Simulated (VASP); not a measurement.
# Ca2TaO2 (Pmmm) in VASP: single point with PBE

Aim: the single point of Ca2TaO2 with PBE.

Everything below comes from runs of VASP 6.6.1. Logs are shortened: lines on timing, memory, paths and dates and some standing lists are left out, and cuts for length are marked.

## 1. The cell of the first run

Symmetry: Pmmm, No. 47, orthorhombic system. Conventional cell: a = 2.421 Å, b = 4.204 Å, c = 4.846 Å, α = 90.00°, β = 90.00°, γ = 90.00°. Within 2.0 Å of Ca (site symmetry mmm) lie 4 O at 1.53 Å. Ca (site symmetry mmm) has 2 O at 1.17 Å within 1.6 Å. Ta (site symmetry mmm) has 2 Ta at 2.42 Å and 8 Ca at 2.71 to 3.21 Å and 8 O at 2.95 Å within 3.3 Å. Within 1.6 Å of O (site symmetry m2m) lie 3 Ca at 1.17 to 1.53 Å.

The cell was generated, and may not be a known phase.

## 2. Single point, PBE

INCAR

```
SYSTEM = Ca2TaO2
  PREC = Accurate
  ENCUT = 520
  EDIFF = 1E-6
  ISMEAR = 0
  SIGMA = 0.1
  LREAL = .False.
  LASPH = .True.
  NELM = 80
  ALGO = Normal
  ISIF = 2
  LWAVE = .False.
  LCHARG = .True.
  GGA = PE
  LELF = .True.
  LVHAR = .True.
  NBANDS = 30
```

KPOINTS

```
Automatic mesh
0
Gamma
  8 4 4
  0 0 0
```

POSCAR

```
Ca2TaO2
1.0
    2.4205049700      0.0000000000      0.0000000000
    0.0000000000      4.2040126100      0.0000000000
    0.0000000000      0.0000000000      4.8461253700
Ca Ta O
2 1 2
Direct
    0.0000000000      0.5000000000      0.0000000000
    0.5000000000      0.0000000000      0.0000000000
    0.0000000000      0.0000000000      0.5000000000
    0.5000000000      0.7223634600      0.0000000000
    0.5000000000      0.2776365400      0.0000000000
```

Potentials or basis: VASP PAW PBE potentials, release 64 (Ca_sv, Ta_pv, O).

Launch:

```
cat potpaw_PBE.64/Ca_sv/POTCAR potpaw_PBE.64/Ta_pv/POTCAR potpaw_PBE.64/O/POTCAR > POTCAR
mpirun -np 1 vasp_std > vasp.out
```

OUTCAR:

```text
SYSTEM = Ca2TaO2
   PREC = Accurate
   ENCUT = 520
   EDIFF = 1E-6
   ISMEAR = 0
   LREAL = .False.
   LASPH = .True.
   NELM = 80
   ISIF = 2
   GGA = PE

 ion  position               nearest neighbor table
   1  0.000  0.500  0.000-   4 1.53   5 1.53   4 1.53   5 1.53   2 2.43   2 2.43   2 2.43   2 2.43
                             3 3.21   3 3.21   3 3.21   3 3.21
   2  0.500  0.000  0.000-   4 1.17   5 1.17   1 2.43   1 2.43   1 2.43   1 2.43   3 2.71   3 2.71
                             3 2.71   3 2.71
   3  0.000  0.000  0.500-   2 2.71   2 2.71   2 2.71   2 2.71   1 3.21   1 3.21   1 3.21   1 3.21

   4  0.500  0.722  0.000-   2 1.17   1 1.53   1 1.53   5 1.87
   5  0.500  0.278  0.000-   2 1.17   1 1.53   1 1.53   4 1.87

 -----------------------------------------------------------------------------
|                                                                             |
|           W    W    AA    RRRRR   N    N  II  N    N   GGGG   !!!           |
|           W    W   A  A   R    R  NN   N  II  NN   N  G    G  !!!           |
|           W    W  A    A  R    R  N N  N  II  N N  N  G       !!!           |
|           W WW W  AAAAAA  RRRRR   N  N N  II  N  N N  G  GGG   !            |
|           WW  WW  A    A  R   R   N   NN  II  N   NN  G    G                |
|           W    W  A    A  R    R  N    N  II  N    N   GGGG   !!!           |
|                                                                             |
|     The distance between some ions is very small. Please check the          |
|     nearest-neighbor list in the OUTCAR file.                               |
|     I HOPE YOU KNOW WHAT YOU ARE DOING!                                     |
|                                                                             |
 -----------------------------------------------------------------------------

  LATTYP: Found a simple orthorhombic cell.
 ALAT       =     2.4205049700
 B/A-ratio  =     1.7368328767
 C/A-ratio  =     2.0021133731

  Lattice vectors:

 A1 = (   2.4205049700,   0.0000000000,   0.0000000000)
 A2 = (   0.0000000000,   4.2040126100,   0.0000000000)
 A3 = (   0.0000000000,   0.0000000000,   4.8461253700)

Analysis of symmetry for initial positions (statically):
=====================================================================
 Subroutine PRICEL returns:
 Original cell was already a primitive cell.

 Routine SETGRP: Setting up the symmetry group for a
 simple orthorhombic supercell.

 Subroutine GETGRP returns: Found  8 space group operations
 (whereof  8 operations were pure point group operations)
 out of a pool of  8 trial point group operations.

The static configuration has the point symmetry D_2h.

Analysis of symmetry for dynamics (positions and initial velocities):
=====================================================================
 Subroutine PRICEL returns:
 Original cell was already a primitive cell.

 Routine SETGRP: Setting up the symmetry group for a
 simple orthorhombic supercell.

 Subroutine GETGRP returns: Found  8 space group operations
 (whereof  8 operations were pure point group operations)
 out of a pool of  8 trial point group operations.

The dynamic configuration has the point symmetry D_2h.

 Subroutine INISYM returns: Found  8 space group operations
 (whereof  8 operations are pure point group operations),
 and found     1 'primitive' translations

----------------------------------------------------------------------------------------

                                     Primitive cell

  volume of cell :      49.3134

  direct lattice vectors                    reciprocal lattice vectors
     2.420504970  0.000000000  0.000000000     0.413136933  0.000000000  0.000000000
     0.000000000  4.204012610  0.000000000     0.000000000  0.237867983  0.000000000
     0.000000000  0.000000000  4.846125370     0.000000000  0.000000000  0.206350419

  length of vectors
     2.420504970  4.204012610  4.846125370     0.413136933  0.237867983  0.206350419

  position of ions in fractional coordinates (direct lattice)
     0.000000000  0.500000000  0.000000000
     0.500000000  0.000000000  0.000000000
     0.000000000  0.000000000  0.500000000
     0.500000000  0.722363460  0.000000000
     0.500000000  0.277636540  0.000000000

  ion indices of the primitive-cell ions
   primitive index   ion index
                 1           1
                 2           2
                 3           3
                 4           4
                 5           5

----------------------------------------------------------------------------------------

 KPOINTS: Automatic mesh

Automatic generation of k-mesh.
 Grid dimensions read from file:
 generate k-points for:    8    4    4

 Generating k-lattice:

  Cartesian coordinates                     Fractional coordinates (reciprocal lattice)
     0.051642117  0.000000000  0.000000000     0.125000000  0.000000000  0.000000000
     0.000000000  0.059466996  0.000000000     0.000000000  0.250000000  0.000000000
     0.000000000  0.000000000  0.051587605     0.000000000  0.000000000  0.250000000

  Length of vectors
     0.051642117  0.059466996  0.051587605

  Shift w.r.t. Gamma in fractional coordinates (k-lattice)
     0.000000000  0.000000000  0.000000000

 Subroutine IBZKPT returns following result:
 ===========================================

 Found     45 irreducible k-points:

 Following reciprocal coordinates:
            Coordinates               Weight
  0.000000  0.000000  0.000000      1.000000
  0.125000  0.000000  0.000000      2.000000
  0.250000  0.000000  0.000000      2.000000
  0.375000  0.000000  0.000000      2.000000
  0.500000  0.000000  0.000000      1.000000
  0.000000  0.250000  0.000000      2.000000
[... 16 lines left out ...]
  0.250000  0.250000  0.250000      8.000000
  0.375000  0.250000  0.250000      8.000000
 [... further k-points ...]
   k-points           NKPTS =     45   k-points in BZ     NKDIM =     45   number of bands    NBANDS=     30
   number of dos      NEDOS =    301   number of ions     NIONS =      5
   total plane-waves  NPLWV =  20736
   dimension x,y,z NGX =    18 NGY =   32 NGZ =   36
   dimension x,y,z NGXF=    36 NGYF=   64 NGZF=   72
   ions per type =               2   1   2
   NGX,Y,Z   is equivalent  to a cutoff of  12.36, 12.65, 12.35 a.u.
   NGXF,Y,Z  is equivalent  to a cutoff of  24.73, 25.31, 24.70 a.u.
 SYSTEM =  Ca2TaO2
   PREC   = accura    normal or accurate (medium, high low for compatibility)
   ISTART =      0    job   : 0-new  1-cont  2-samecut
   ICHARG =      2    charge: 1-file 2-atom 10-const
   ISPIN  =      1    spin polarized calculation?
   LNONCOLLINEAR =      F non collinear calculations
   LSORBIT =      F    spin-orbit coupling
   LASPH  =      T    aspherical Exc in radial PAW
   ENCUT  =  520.0 eV  38.22 Ry    6.18 a.u.   4.50  7.82  9.01*2*pi/ulx,y,z
   NELM   =     80;   NELMIN=  2; NELMDL= -5     # of ELM steps
   EDIFF  = 0.1E-05   stopping-criterion for ELM
   LREAL  =      F    real-space projection
   EDIFFG = 0.1E-04   stopping-criterion for IOM
   NSW    =      0    number of steps for IOM
   IBRION =     -1    ionic relax: 0-MD 1-quasi-New 2-CG
   NFREE  =      0    steps in history (QN), initial steepest desc. (CG)
   ISIF   =      2    stress and relaxation
   ISYM   =      2    0-nonsym 1-usesym 2-fastsym
   POTIM  = 0.5000    time-step for ionic-motion
   TEBEG  =    0.0;   TEEND  =   0.0 temperature during run
   PSTRESS=    0.0 pullay stress
   NELECT =      43.0000    total number of electrons
   NUPDOWN=      -1.0000    fix difference up-down
   EMIN   =  10.00;   EMAX   =-10.00  energy-range for DOS
   EFERMI =   0.00;   METHOD = LEGACY
   ISMEAR =     0;   SIGMA  =   0.10  broadening in eV -4-tet -1-fermi 0-gaus
   EFERMI_NEDOS =   21; number of points for ismear=-14 and -15
   IALGO  =     38    algorithm
   IMIX   =      4    mixing-type and parameters
     AMIX     =   0.40;   BMIX     =  1.00
     AMIX_MAG =   1.60;   BMIX_MAG =  1.00
  volume/ion in A,a.u.               =       9.86        66.56
  Fermi-wavevector in a.u.,A,eV,Ry     =   1.564022  2.955572 33.282080  2.446164
  Thomas-Fermi vector in A             =   2.666707
   LORBIT       =      0    0 simple, 1 ext, 2 COOP (PROOUT), +10 PAW based schemes
   GGA     = PE    functional components
   LHFCALC =     F    Hartree Fock is set to
   AEXX    =    0.0000 exact exchange contribution
   IVDW    =     0    specifies the selected vdW correction
   LEPSILON=     F    determine dielectric tensor
   LRPA    =     F    only Hartree local field effects (RPA)
 non-spin polarized calculation
 Gauss-broadening in eV      SIGMA  =   0.10
  energy-cutoff  :      520.00
  volume of cell :       49.31
 maximum number of plane-waves:      1352
   NGX =  9   NGY = 15   NGZ = 19

 number of electron      42.9999978 magnetization

 Free energy of the ion-electron system (eV)
  ---------------------------------------------------
  ext. energy  EPLUGINS =         0.00000000
  ---------------------------------------------------
  free energy    TOTEN  =        43.27653673 eV

  energy without entropy =       43.29451738  energy(sigma->0) =       43.28552706

 E-fermi :   8.6033     XC(G=0): -12.7752

 val. band max:        8.6029087442   @ k =   0.1250   0.0000   0.5000
 cond. band min:       8.6137546080   @ k =   0.5000   0.0000   0.2500
 fundamental gap:      0.0108458637
 Fermi energy:         8.6032803846

 k-point     1 :       0.0000    0.0000    0.0000
  band No.  band energies     occupation
      1     -39.0050      2.00000
      2     -32.5406      2.00000
      3     -30.7569      2.00000
      4     -25.9168      2.00000
      5     -25.7622      2.00000
      6     -24.0518      2.00000
[... 22 lines left out ...]
     29      16.0084      0.00000
     30      16.6455      0.00000

 k-point     2 :       0.1250    0.0000    0.0000
  band No.  band energies     occupation
      1     -38.8843      2.00000
      2     -32.3712      2.00000
      3     -30.6569      2.00000
      4     -25.8463      2.00000
      5     -25.7043      2.00000
      6     -24.5838      2.00000
[... 718 lines left out ...]
 k-point    24 :       0.3750    0.2500    0.2500
  band No.  band energies     occupation
      1     -38.1900      2.00000
      2     -31.8502      2.00000
      3     -29.7530      2.00000
      4     -26.7958      2.00000
      5     -25.4925      2.00000
      6     -25.4214      2.00000
[... 22 lines left out ...]
     29      16.1752      0.00000
     30      17.1098      0.00000

 [... further k-points ...]

------------------------ aborting loop because EDIFF is reached ----------------------------------------

  FORCE on cell =-STRESS in cart. coord.  units (eV):
  Direction    XX          YY          ZZ          XY          YZ          ZX
  --------------------------------------------------------------------------------------
  -------------------------------------------------------------------------------------
  Total      135.6991658    293.0668166     22.1420431     -0.0000000      0.0000000      0.0000000
  in kB     4408.8276966   9521.6583729    719.3887472     -0.0000000      0.0000000      0.0000000
  external PRESSURE =    4883.2916056 kB  Pullay stress =       0.0000000 kB

 VOLUME and BASIS-vectors are now :
 -----------------------------------------------------------------------------
  energy-cutoff  :      520.00
  volume of cell :       49.31
      direct lattice vectors                 reciprocal lattice vectors
     2.420504970  0.000000000  0.000000000     0.413136933  0.000000000  0.000000000
     0.000000000  4.204012610  0.000000000     0.000000000  0.237867983  0.000000000
     0.000000000  0.000000000  4.846125370     0.000000000  0.000000000  0.206350419

 POSITION                                       TOTAL-FORCE (eV/Angst)
 -----------------------------------------------------------------------------------
      0.00000      2.10201      0.00000         0.000000      0.000000      0.000000
      1.21025      0.00000      0.00000         0.000000      0.000000      0.000000
      0.00000      0.00000      2.42306         0.000000      0.000000      0.000000
      1.21025      3.03683      0.00000         0.000000    -53.491148     -0.000000
      1.21025      1.16719      0.00000         0.000000     53.491148      0.000000
 -----------------------------------------------------------------------------------
    total drift:                                0.000000      0.000000      0.000000

  FREE ENERGIE OF THE ION-ELECTRON SYSTEM (eV)
  ---------------------------------------------------
  free  energy   TOTEN  =        43.2765367337 eV

  energy  without entropy=       43.2945173837  energy(sigma->0) =       43.28552706
```

Wall time 91 s (1 thread of Intel Xeon 8481C, shared host); peak memory 0.2 GiB.

What came out:

| Property | Result |
| --- | --- |
| Free energy | 43.2765 eV |
| Pressure | 488.3 GPa |
| Largest force | 53.491 eV/Å |
| Band gap on the k mesh | zero (an odd number of electrons rules out a gap without spin polarisation) |

Forces on the atoms (eV/Å):
```
Ca    0.000   0.000   0.000
Ca    0.000   0.000   0.000
Ta    0.000   0.000   0.000
O     0.000 -53.491   0.000
O     0.000  53.491   0.000
```

Caveat: the k points lie up to 0.37 Å⁻¹ apart, too coarse for converged energies and pressures of a metal; atoms lie so close that the PAW spheres overlap strongly, which falsifies energies and pressures; spin-orbit coupling is left out, which moves the levels of the heavy elements; forces of over 1 eV/Å act on the atoms, so gaps and moduli don't describe the material at rest.
